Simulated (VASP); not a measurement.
# TiCo (P4/mmm) in VASP: single point with PBE

Aim: the single point of TiCo with PBE.

Everything below comes from runs of VASP 6.6.1. Logs are shortened: lines on timing, memory, paths and dates and some standing lists are left out, and cuts for length are marked.

**1. The cell of the first run**

The structure is tetragonal, space group P4/mmm (No. 123). The conventional cell has a = 2.986 Å, b = 2.986 Å, c = 3.165 Å, α = 90.00°, β = 90.00°, γ = 90.00°. Ti (site symmetry 4/mmm) has 8 Co at 2.64 Å and 6 Ti at 2.99 to 3.17 Å within 3.5 Å. Within 3.5 Å of Co (site symmetry 4/mmm) lie 8 Ti at 2.64 Å and 6 Co at 2.99 to 3.17 Å.

**2. Single point, PBE, collinear spin, ferromagnetic start (strain +0.0600 x Voigt [0, 1, 0, 0, 0, 0])**

INCAR

```
SYSTEM = TiCo
PREC = Accurate
ENCUT = 520
EDIFF = 1E-6
ISMEAR = 0
SIGMA = 0.15
LREAL = .FALSE.
LASPH = .TRUE.
NELM = 150
ALGO = Normal
ISIF = 2
LWAVE = .FALSE.
LCHARG = .FALSE.
ISPIN = 2
MAGMOM = 0 0.6
LORBIT = 11
LMAXMIX = 4
GGA = PE
NBANDS = 22
```

KPOINTS

```
Automatic mesh
0
G
  16 16 16
  0 0 0
```

POSCAR

```
TiCo
1.0
    2.9861109900      0.0000000000      0.0000000000
    0.0000000000      3.1652776494      0.0000000000
    0.0000000000      0.0000000000      2.9861109900
Ti Co
1 1
Direct
    0.0000000000      0.0000000000      0.0000000000
    0.5000000000      0.5000000000      0.5000000000
```

Potentials or basis: VASP PAW PBE potentials, release 64 (Ti_sv, Co).

Run with:

```
$ cat potpaw_PBE.64/Ti_sv/POTCAR potpaw_PBE.64/Co/POTCAR > POTCAR
$ mpirun -np 1 vasp_std > vasp.out
```

OUTCAR:

```text
SYSTEM = TiCo
   PREC = Accurate
   ENCUT = 520
   EDIFF = 1E-6
   ISMEAR = 0
   LREAL = .FALSE.
   LASPH = .TRUE.
   NELM = 150
   ISIF = 2
   ISPIN = 2
   LORBIT = 11
   GGA = PE

 ion  position               nearest neighbor table
   1  0.000  0.000  0.000-   2 2.64   2 2.64   2 2.64   2 2.64   2 2.64   2 2.64   2 2.64   2 2.64

   2  0.500  0.500  0.500-   1 2.64   1 2.64   1 2.64   1 2.64   1 2.64   1 2.64   1 2.64   1 2.64

  LATTYP: Found a simple tetragonal cell.
 ALAT       =     2.9861109900
 C/A-ratio  =     1.0600000000

  Lattice vectors:

 A1 = (  -2.9861109900,   0.0000000000,   0.0000000000)
 A2 = (   0.0000000000,   0.0000000000,   2.9861109900)
 A3 = (   0.0000000000,   3.1652776494,   0.0000000000)

Analysis of symmetry for initial positions (statically):
=====================================================================
 Subroutine PRICEL returns:
 Original cell was already a primitive cell.

 Routine SETGRP: Setting up the symmetry group for a
 simple tetragonal supercell.

 Subroutine GETGRP returns: Found 16 space group operations
 (whereof 16 operations were pure point group operations)
 out of a pool of 16 trial point group operations.

The static configuration has the point symmetry D_4h.

Analysis of symmetry for dynamics (positions and initial velocities):
=====================================================================
 Subroutine PRICEL returns:
 Original cell was already a primitive cell.

 Routine SETGRP: Setting up the symmetry group for a
 simple tetragonal supercell.

 Subroutine GETGRP returns: Found 16 space group operations
 (whereof 16 operations were pure point group operations)
 out of a pool of 16 trial point group operations.

The dynamic configuration has the point symmetry D_4h.

Analysis of structural, dynamic, and magnetic symmetry:
=====================================================================
 Subroutine PRICEL returns:
 Original cell was already a primitive cell.

 Routine SETGRP: Setting up the symmetry group for a
 simple tetragonal supercell.

 Subroutine GETGRP returns: Found 16 space group operations
 (whereof 16 operations were pure point group operations)
 out of a pool of 16 trial point group operations.

The overall configuration has the point symmetry D_4h.

 Subroutine INISYM returns: Found 16 space group operations
 (whereof 16 operations are pure point group operations),
 and found     1 'primitive' translations

[... 116 lines left out ...]
  Fermi-wavevector in a.u.,A,eV,Ry     =   1.483452  2.803317 29.941368  2.200628
  Thomas-Fermi vector in A             =   2.597111
   LORBIT       =     11    0 simple, 1 ext, 2 COOP (PROOUT), +10 PAW based schemes
   GGA     = PE    functional components
   LHFCALC =     F    Hartree Fock is set to
   AEXX    =    0.0000 exact exchange contribution
   IVDW    =     0    specifies the selected vdW correction
   LEPSILON=     F    determine dielectric tensor
   LRPA    =     F    only Hartree local field effects (RPA)
 spin polarized calculation
 Gauss-broadening in eV      SIGMA  =   0.15
  energy-cutoff  :      520.00
  volume of cell :       28.22
 maximum number of plane-waves:       780
 NGX is ok and might be reduce to    24

 number of electron      20.9999986 magnetization       0.8424921

 Free energy of the ion-electron system (eV)
  ---------------------------------------------------
  ext. energy  EPLUGINS =         0.00000000
  ---------------------------------------------------
  free energy    TOTEN  =       -15.61148682 eV

  energy without entropy =      -15.58829405  energy(sigma->0) =      -15.59989043

 E-fermi :   9.1578     XC(G=0): -12.2661

 val. band max:        9.1571490880   @ k =   0.3750   0.1250   0.2500
 cond. band min:       9.1584789758   @ k =   0.5000   0.5000   0.2500
 fundamental gap:      0.0013298877
 Fermi energy:         9.1577949310

 spin component 1

 k-point     1 :       0.0000    0.0000    0.0000
  band No.  band energies     occupation
      1     -48.0414      1.00000
      2     -24.1860      1.00000
      3     -24.1240      1.00000
      4     -24.1240      1.00000
      5       1.7634      1.00000
      6       5.2377      1.00000
[... 589 lines left out ...]
     21      26.0159      0.00000
     22      27.8459      0.00000

 [... further k-points ...]

 spin component 2

 k-point     1 :       0.0000    0.0000    0.0000
  band No.  band energies     occupation
      1     -48.0912      1.00000
      2     -24.2432      1.00000
      3     -24.1722      1.00000
      4     -24.1722      1.00000
      5       1.7280      1.00000
      6       5.9147      1.00000
[... 589 lines left out ...]
     21      26.0633      0.00000
     22      27.7046      0.00000

 [... further k-points ...]

------------------------ aborting loop because EDIFF is reached ----------------------------------------

  FORCE on cell =-STRESS in cart. coord.  units (eV):
  Direction    XX          YY          ZZ          XY          YZ          ZX
  --------------------------------------------------------------------------------------
  -------------------------------------------------------------------------------------
  Total       -1.2308358     -2.3650247     -1.2308358     -0.0000000      0.0000000      0.0000000
  in kB      -69.8693997   -134.2525557    -69.8693997     -0.0000000      0.0000000      0.0000000
  external PRESSURE =     -91.3304517 kB  Pullay stress =       0.0000000 kB

 VOLUME and BASIS-vectors are now :
 -----------------------------------------------------------------------------
  energy-cutoff  :      520.00
  volume of cell :       28.22
      direct lattice vectors                 reciprocal lattice vectors
     2.986110990  0.000000000  0.000000000     0.334883735  0.000000000  0.000000000
     0.000000000  3.165277649  0.000000000     0.000000000  0.315928051  0.000000000
     0.000000000  0.000000000  2.986110990     0.000000000  0.000000000  0.334883735

 POSITION                                       TOTAL-FORCE (eV/Angst)
 -----------------------------------------------------------------------------------
      0.00000      0.00000      0.00000         0.000000      0.000000      0.000000
      1.49306      1.58264      1.49306         0.000000      0.000000      0.000000
 -----------------------------------------------------------------------------------
    total drift:                                0.000000      0.000000     -0.000000

  FREE ENERGIE OF THE ION-ELECTRON SYSTEM (eV)
  ---------------------------------------------------
  free  energy   TOTEN  =       -15.6114868195 eV

  energy  without entropy=      -15.5882940463  energy(sigma->0) =      -15.59989043

 total charge

# of ion       s       p       d       tot
------------------------------------------
    1        2.235   6.159   1.815  10.210
    2        0.503   0.423   7.270   8.196
--------------------------------------------------
tot          2.738   6.583   9.085  18.406

 magnetization (x)

# of ion       s       p       d       tot
------------------------------------------
    1       -0.003  -0.015  -0.054  -0.072
    2        0.026  -0.009   0.968   0.986
--------------------------------------------------
tot          0.023  -0.023   0.914   0.913
```

Run time: 5.3 min. Hardware: 1 thread of Intel Xeon Platinum 8488C (Sapphire Rapids), shared host; peak memory 0.46 GiB.

Results:

```yaml
Free_energy: -15.6115 eV
Pressure: -9.1 GPa
Net_moment: 0.84 μB per cell
Site_moments: Ti -0.07; Co +0.99 μB
Valence_electrons_inside_the_program's_atomic_spheres: Ti 10.21; Co 8.20
```

Stress tensor (GPa, compression positive):
```
 -6.99   0.00   0.00
  0.00 -13.43   0.00
  0.00   0.00  -6.99
```

Levels at points of the mesh, in eV from the Fermi level:
Spin up:
```
           k point  band 8  band 9  band 10  band 11  band 12  band 13  band 14  band 15
(0.00, 0.00, 0.00)   -1.82   -1.82    -1.59     0.30     0.59     2.50     2.50     2.56
(0.50, 0.00, 0.00)   -1.99   -1.80    -1.46    -0.49    -0.48     0.34     0.81     2.09
(0.00, 0.50, 0.00)   -1.79   -1.79    -1.35    -1.00    -0.69     0.91     0.91     2.25
(0.50, 0.50, 0.00)   -2.39   -1.56    -0.81     0.45     0.51     0.88     2.24     2.39
(0.50, 0.00, 0.50)   -2.73   -1.37    -0.58     0.90     0.90     1.38     2.24     2.24
(0.50, 0.50, 0.50)   -2.03   -1.78    -1.78    -1.53    -1.35     2.88     3.15     6.53
```
Spin down:
```tsv
k point	band 8	band 9	band 10	band 11	band 12	band 13
(0.00, 0.00, 0.00)	-1.24	-1.24	-0.99	0.82	1.16	2.57
(0.50, 0.00, 0.00)	-1.38	-1.18	-0.79	-0.64	0.30	0.77
(0.00, 0.50, 0.00)	-1.16	-1.16	-0.83	-0.68	0.30	0.87
(0.50, 0.50, 0.00)	-1.93	-0.06	0.36	0.36	0.47	1.02
(0.50, 0.00, 0.50)	-2.30	0.20	0.55	0.84	0.84	1.51
(0.50, 0.50, 0.50)	-2.05	-1.83	-1.83	0.04	0.22	2.77
```

Caveat: the cell differs from its parent crystal (strain +0.0600 x Voigt [0, 1, 0, 0, 0, 0]); the stress differs along the axes, from -13 to -7 GPa.
